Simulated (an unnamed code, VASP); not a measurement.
# InGa3Se2 in VASP and in the unnamed code

```
In Ga Se
1.0
     4.92844    0.00000    0.00000
     0.00000    4.92844    0.00000
     0.00000    0.00000    7.32134
In Ga Se
1 3 2
Direct
  0.00000 0.00000 0.10514
  0.00000 0.00000 0.46847
  0.50000 0.00000 0.60148
  0.00000 0.50000 0.60148
  0.50000 0.00000 0.93599
  0.00000 0.50000 0.93599
```

Alike in both runs: functional PBE; k mesh 8 × 8 × 6; occupations gaussian, width 0.1 eV; no spin polarisation.

The unnamed code relaxed the structure, and its values are those at the end. VASP's run is a single point on that final structure, the one shown.

```csv
,VASP,unnamed code
version,VASP 6.6.1,unnamed code
potentials or method,"VASP PAW PBE potentials, release 64 (In_d, Ga_d, Se)","scalar-relativistic, plane waves, PAW"
plane-wave cutoff (eV),520,420
valence electrons in the cell,64,84
```

```tsv
	VASP	unnamed code	unnamed code less VASP
gap on the k mesh at the Fermi level (eV)	none	none	-
pressure (GPa)	0.1	0.0	-0.07
rms of the force components (eV/Å)	0.008	0.001	-0.0062
```

A gap of «none» marks a metal or a gap that the smearing closes. VASP's potentials hold 64 valence electrons a cell and the unnamed code's 84, so a difference there can come from the potentials and not from the codes.

Run times:

- unnamed code: 10 min of wall time on 1 thread of an Intel Xeon Platinum 8488C (Sapphire Rapids), started by `dft run input.yaml --threads 1 --pin off --max-ram 2560MiB --backend cpu --events-out ev --progress --plain --runs-dir out`.

Each time is that of a single run on a host shared with other jobs, which can slow it. The unnamed code's time covers its whole relaxation, of 14 steps. The unnamed code was a development build.
